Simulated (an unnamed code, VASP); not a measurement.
## HC12: VASP beside the unnamed code

Contents of INCAR:

```
SYSTEM = HC12
PREC     = Accurate       ! precision mode
ENCUT    = 520            ! plane-wave cutoff, eV
EDIFF    = 1E-6           ! SCF threshold, eV
ISMEAR   = 0              ! smearing method
SIGMA    = 0.05           ! smearing width, eV
LREAL    = Auto         
LASPH    = .TRUE.         ! aspherical terms in the spheres
NELM     = 60             ! most SCF steps
ALGO     = Normal         ! electronic algorithm
ISIF     = 2              ! what is computed and relaxed
LWAVE    = .FALSE.        ! write WAVECAR
LCHARG   = .FALSE.        ! write CHGCAR
LDIPOL   = .TRUE.       
IDIPOL   = 3            
DIPOL    = 0.5 0.5 0.300
GGA      = CA             ! functional
NBANDS   = 68             ! bands
```

Contents of KPOINTS:

```
Automatic mesh
0
G
  6 4 1
  0 0 0
```

POSCAR

```
HC12
1.0
    4.8892663280      0.0000000000      0.0000000000
   -2.4446331640      6.7739291692      0.0000000000
    0.0000000000      0.0000000000     22.7684096771
C H
24 2
Direct
    0.4020794403      0.3041588806      0.1756820110
    0.4020794403      0.8041588805      0.1756820110
    0.9020794403      0.3041588806      0.1756820110
    0.9020794403      0.8041588805      0.1756820110
    0.1630408159      0.3260816317      0.2059829668
    0.1630408159      0.8260816317      0.2059829668
    0.6630408159      0.3260816317      0.2059829668
    0.6630408159      0.8260816317      0.2059829668
    0.1846395683      0.3692791367      0.2666259491
    0.1846395683      0.8692791367      0.2666259491
    0.6846395683      0.3692791367      0.2666259491
    0.6846395683      0.8692791367      0.2666259491
    0.4461625696      0.3923265051      0.2960492075
    0.4461625696      0.8923265051      0.2960492075
    0.9461625696      0.3923265051      0.2960492075
    0.9461625696      0.8923265051      0.2960492075
    0.4715644646      0.4431294558      0.3591099590
    0.4715644646      0.9431294558      0.3591099590
    0.9715644646      0.4431294558      0.3591099590
    0.9715644646      0.9431294558      0.3591099590
    0.2327030006      0.4654044969      0.3851129614
    0.2327030006      0.9654044969      0.3851129614
    0.7327030006      0.4654044969      0.3851129614
    0.7327030006      0.9654044969      0.3851129614
    0.2327030006      0.9133323862      0.5168744697
    0.2327030006      1.0174766075      0.5168744697
```

Input for the unnamed code:

```yaml
crystal:
  lattice:
    - [4.889266328, 0.0, 0.0]
    - [-2.444633164, 6.7739291692, 0.0]
    - [0.0, 0.0, 22.7684096771]
  atoms:
    - { symbol: C, position: [0.4020794403, 0.3041588806, 0.175682011] }
    - { symbol: C, position: [0.4020794403, 0.8041588805, 0.175682011] }
    - { symbol: C, position: [0.9020794403, 0.3041588806, 0.175682011] }
    - { symbol: C, position: [0.9020794403, 0.8041588805, 0.175682011] }
    - { symbol: C, position: [0.1630408159, 0.3260816317, 0.2059829668] }
    - { symbol: C, position: [0.1630408159, 0.8260816317, 0.2059829668] }
    - { symbol: C, position: [0.6630408159, 0.3260816317, 0.2059829668] }
    - { symbol: C, position: [0.6630408159, 0.8260816317, 0.2059829668] }
    - { symbol: C, position: [0.1846395683, 0.3692791367, 0.2666259491] }
    - { symbol: C, position: [0.1846395683, 0.8692791367, 0.2666259491] }
    - { symbol: C, position: [0.6846395683, 0.3692791367, 0.2666259491] }
    - { symbol: C, position: [0.6846395683, 0.8692791367, 0.2666259491] }
    - { symbol: C, position: [0.4461625696, 0.3923265051, 0.2960492075] }
    - { symbol: C, position: [0.4461625696, 0.8923265051, 0.2960492075] }
    - { symbol: C, position: [0.9461625696, 0.3923265051, 0.2960492075] }
    - { symbol: C, position: [0.9461625696, 0.8923265051, 0.2960492075] }
    - { symbol: C, position: [0.4715644646, 0.4431294558, 0.359109959] }
    - { symbol: C, position: [0.4715644646, 0.9431294558, 0.359109959] }
    - { symbol: C, position: [0.9715644646, 0.4431294558, 0.359109959] }
    - { symbol: C, position: [0.9715644646, 0.9431294558, 0.359109959] }
    - { symbol: C, position: [0.2327030006, 0.4654044969, 0.3851129614] }
    - { symbol: C, position: [0.2327030006, 0.9654044969, 0.3851129614] }
    - { symbol: C, position: [0.7327030006, 0.4654044969, 0.3851129614] }
    - { symbol: C, position: [0.7327030006, 0.9654044969, 0.3851129614] }
    - { symbol: H, position: [0.2327030006, 0.9133323862, 0.5168744697] }
    - { symbol: H, position: [0.2327030006, 1.0174766075, 0.5168744697] }
basis:
  ecutwfc: 420
kpoints:
  mp_grid: { grid: [6, 4, 1] }
hamiltonian:
  xc: lda
  pseudopotentials: { kind: paw, paw: { folder: soft_1 } }
scf:
  occupations: { method: gaussian, width: 0.05 }
output:
  forces: true
  eigenvalues: true
efield:
  axis: 3
  dipole_correction: true
  ramp_width: 0.04
```

Alike in both runs: task single point; functional LDA; k mesh 6 × 4 × 1; occupations gaussian, width 0.05 eV; no spin polarisation.

|  | VASP | unnamed code |
| --- | --- | --- |
| version | VASP 6.6.1 | unnamed code |
| potentials or method | VASP PAW LDA potentials, release 64 (C, H), cutoff 520 eV | scalar-relativistic, plane waves, PAW |
| valence electrons in the cell | 98 | 98 |

The unnamed code gave:

* gap on the k mesh at the Fermi level (eV): none
* rms of the force components (eV/Å): 0.981

Question: Which values does VASP return?

Answer: gap on the k mesh at the Fermi level (eV): none; rms of the force components (eV/Å): 0.977.

LDA's correlation is that of Perdew and Zunger in VASP and of Perdew and Wang (1992) in the unnamed code. Atom by atom the forces differ by 0.022 eV/Å (rms over components). A gap of «none» marks a metal or a gap that the smearing closes.

Cost of the runs:

- unnamed code: 80 s of wall time on 2 threads of an Arm Neoverse N1, started by `dft run input.yaml --threads 2 --pin off --max-ram 6144MiB --backend cpu --events-out ev --progress --plain --runs-dir out`.

Each run was timed once on a shared host, so it is rough. A time includes anything else that the run computed. The unnamed code was a development build.
